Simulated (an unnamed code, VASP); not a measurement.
Two plane-wave programs on GaN

```
CELL_PARAMETERS angstrom
3.14784 0.00000 0.00000
-1.57392 2.72611 0.00000
0.00000 0.00000 21.32000
ATOMIC_POSITIONS crystal
Ga 0.33333 0.66667 0.63882
N 0.00000 0.00000 0.64066
```

Alike in both runs: task single point; functional HSE06; k mesh 6 × 6 × 1; occupations gaussian, width 0.04 eV; no spin polarisation.

```csv
,VASP,unnamed code
version,VASP 6.6.1,unnamed code
potentials or method,"VASP PAW PBE potentials, release 64 (Ga_d, N)","scalar-relativistic, plane waves, PAW"
plane-wave cutoff (eV),520,420
valence electrons in the cell,18,18
```

The unnamed code gave:

| Item | Value |
| --- | --- |
| gap on the k mesh at the Fermi level (eV) | 3.71 |
| least direct gap on the mesh (eV) | 3.83 |

Problem. Estimate VASP's values.

Solution. gap on the k mesh at the Fermi level (eV): 3.72; least direct gap on the mesh (eV): 3.85.

The unnamed code's warnings: xc potential rough in thin density.

Run times:

- unnamed code: 21 s of wall time on 2 threads of an Intel Xeon Platinum 8488C (Sapphire Rapids), started by `dft run input.yaml --threads 2 --pin off --max-ram 5120MiB --backend cpu --events-out ev --progress --plain --runs-dir out`.

Each time is that of a single run on a host shared with other jobs, which can slow it. A time includes anything else that the run computed. The unnamed code was a development build.
